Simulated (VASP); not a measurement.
Here is a VASP 6.6.1 calculation.

File INCAR:

```
  PREC = Accurate
  ENCUT = 520
  EDIFF = 1E-6
  ISMEAR = -1
  SIGMA = 0.01
  LREAL = Auto
  LASPH = True
  NELM = 120
  ALGO = Normal
  ISIF = 2
  LWAVE = False
  LCHARG = False
  GGA = PE
  NELECT = 200.0
  NBANDS = 126
  GGA_COMPAT = False
```

Contents of KPOINTS:

```
Automatic mesh
0
Gamma
  1 1 1
  0.25 0.25 0.25
```

Contents of POSCAR:

```
Al16O24F
1.0
    2.4039417600      1.3879164200      4.3742070900
   -4.8078835200      2.7758328500      8.7484141900
    0.0000000000     -5.5516656900      8.7484141900
Al O F
16 24 1
Direct
    0.6371982730      0.3222359123      0.3159134378
    0.8419903079      0.4248051593      0.4256183675
    0.1583615866      0.0752108811      0.0739739200
    0.3631838693      0.1777619071      0.1836930408
    0.6504007858      0.3207817759      0.8233632539
    0.8529705590      0.4279133218      0.9226506837
    0.1473337818      0.0721072936      0.5768975023
    0.3498663945      0.1792262309      0.6762012647
    0.6464055910      0.8211025827      0.3256809856
    0.8570287073      0.9228065355      0.4267776319
    0.1433218936      0.5771839808      0.0728271928
    0.3539260021      0.6789202396      0.1739091423
    0.6482253116      0.8259438443      0.8234585364
    0.8527171377      0.9269762491      0.9259836580
    0.1476697167      0.5730324022      0.5735812238
    0.3521555813      0.6740897035      0.6760915823
    0.4449018511      0.0034961140      0.3917533135
    0.9897327844      0.1105980349      0.2840327898
    0.0108171486      0.3893562851      0.2155679035
    0.7800632365      0.2149981401      0.0078421993
    0.2203439828      0.2849792619      0.4916413004
    0.5554779129      0.4965065219      0.1078556996
    0.4480989803      0.0299658779      0.8727186217
    0.9431646461      0.1222316182      0.7775054895
    0.0571748860      0.3777782583      0.7219940861
    0.7519198328      0.2215359269      0.5270628277
    0.2483783901      0.2784697621      0.9724852948
    0.5522777642      0.4700336708      0.6268438994
    0.4330014928      0.5309145946      0.3757938790
    0.9418097067      0.6243243958      0.2775635613
    0.0585241544      0.8756919218      0.2220306544
    0.7484505222      0.7284082262      0.0257718102
    0.2518883438      0.7716151522      0.4738089851
    0.5674119460      0.9691220280      0.1237534456
    0.4409215835      0.5274916982      0.8754222665
    0.9423843198      0.6271830155      0.7771592787
    0.0579672333      0.8728404973      0.7223994366
    0.7542623854      0.7143590100      0.5311757333
    0.2461531100      0.7856429693      0.9683802165
    0.5594275952      0.9725151961      0.6241638337
    0.5004639615      0.2499366771      0.2497312410
```

Potentials or basis: VASP PAW PBE potentials, release 64 (Al, O, F).

Command:

```bash
$ cat potpaw_PBE.64/Al/POTCAR potpaw_PBE.64/O/POTCAR potpaw_PBE.64/F/POTCAR > POTCAR
$ mpirun -np 1 vasp_std > vasp.out
```

(1) What does it give for the largest force?

## Answers

(1) 0.028 eV/Å.

Caveat: the k points lie up to 1.22 Å⁻¹ apart, too coarse for converged energies, forces and pressures; the cell carries a net charge on a neutralising background, which shifts energy and pressure.

Time and hardware: the PBE single point behind this (41 atoms in its input) took 2.4 min of wall time on one MPI rank of Intel Xeon 8481C. The host was shared with other jobs.
